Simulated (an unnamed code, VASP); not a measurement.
# Bi in VASP and in the unnamed code

```
CELL_PARAMETERS angstrom
6.27007 0.00000 0.00000
0.00000 6.27007 0.00000
0.00000 0.00000 6.27007
ATOMIC_POSITIONS crystal
Bi 0.50000 0.50000 0.50000
Bi 0.00000 0.00000 0.00000
Bi 0.25000 0.00000 0.50000
Bi 0.50000 0.25000 0.00000
Bi 0.50000 0.75000 0.00000
Bi 0.75000 0.00000 0.50000
Bi 0.00000 0.50000 0.75000
Bi 0.00000 0.50000 0.25000
```

Alike in both runs: functional PBEsol; k mesh 6 × 6 × 6; occupations gaussian, width 0.1 eV; no spin polarisation.

The unnamed code relaxed the structure, and its values are those at the end. VASP's run is a single point on that final structure, the one shown.

|  | VASP | unnamed code |
| --- | --- | --- |
| version | VASP 6.6.1 | unnamed code |
| potentials or method | VASP PAW PBE potentials, release 64 (Bi_d) | scalar-relativistic, plane waves, PAW |
| plane-wave cutoff (eV) | 520 | 420 |
| valence electrons in the cell | 120 | 120 |

```csv
,VASP,unnamed code,unnamed code less VASP
gap on the k mesh at the Fermi level (eV),none,none,-
pressure (GPa),-0.1,0.0,+0.06
```

VASP's potentials were made for PBE, not for PBEsol. A gap of «none» marks a metal or a gap that the smearing closes.

Neither program's run includes spin-orbit coupling.
